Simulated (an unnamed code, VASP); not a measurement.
Cd2SeO in VASP and in the unnamed code

```
O Cd Se
1.0
     4.05672    0.00000    0.00000
     0.00000    4.05672    0.00000
     0.00000    0.00000    5.41418
O Cd Se
1 2 1
Cartesian
  0.0000 0.0000 0.0000
  0.0000 2.0284 4.3994
  2.0284 0.0000 1.0148
  2.0284 2.0284 2.7071
```

Alike in both runs: task single point; functional r2SCAN; k mesh 6 × 6 × 4; occupations fermi-dirac, width 0.02 eV; no spin polarisation.

|  | VASP | unnamed code |
| --- | --- | --- |
| version | VASP 6.6.1 | unnamed code |
| potentials or method | VASP PAW PBE potentials, release 64 (O, Cd, Se) | plane waves, PAW |
| plane-wave cutoff (eV) | 520 | 500 |
| valence electrons in the cell | 36 | 62 |

|  | VASP | unnamed code | unnamed code less VASP |
| --- | --- | --- | --- |
| pressure (GPa) | -1.5 | -2.1 | -0.57 |
| rms of the force components (eV/Å) | 0.031 | 0.014 | -0.0172 |

VASP's potentials were made for PBE, not for r2SCAN. With one functional, cell and mesh, what is left measures potentials, basis and numerics. VASP's potentials hold 36 valence electrons a cell and the unnamed code's 62, so a difference there can come from the potentials and not from the codes.

Cost of the runs:

|  | VASP | unnamed code |
| --- | --- | --- |
| wall time | not given | 18 s |
| run on | 1 core | 2 threads |
| processor | Intel Xeon 6975P-C (Granite Rapids) | Arm Neoverse N1 |
| launch command | `mpirun -np 1 vasp_std > vasp.out` | `dft run input.yaml --threads 2 --pin off --max-ram 2764MiB --backend cpu --events-out ev --progress --plain --runs-dir out` |

Each time is that of a single run on a host shared with other jobs, which can slow it. A time includes anything else that the run computed. The unnamed code was a development build. These times show the scale of the cost.
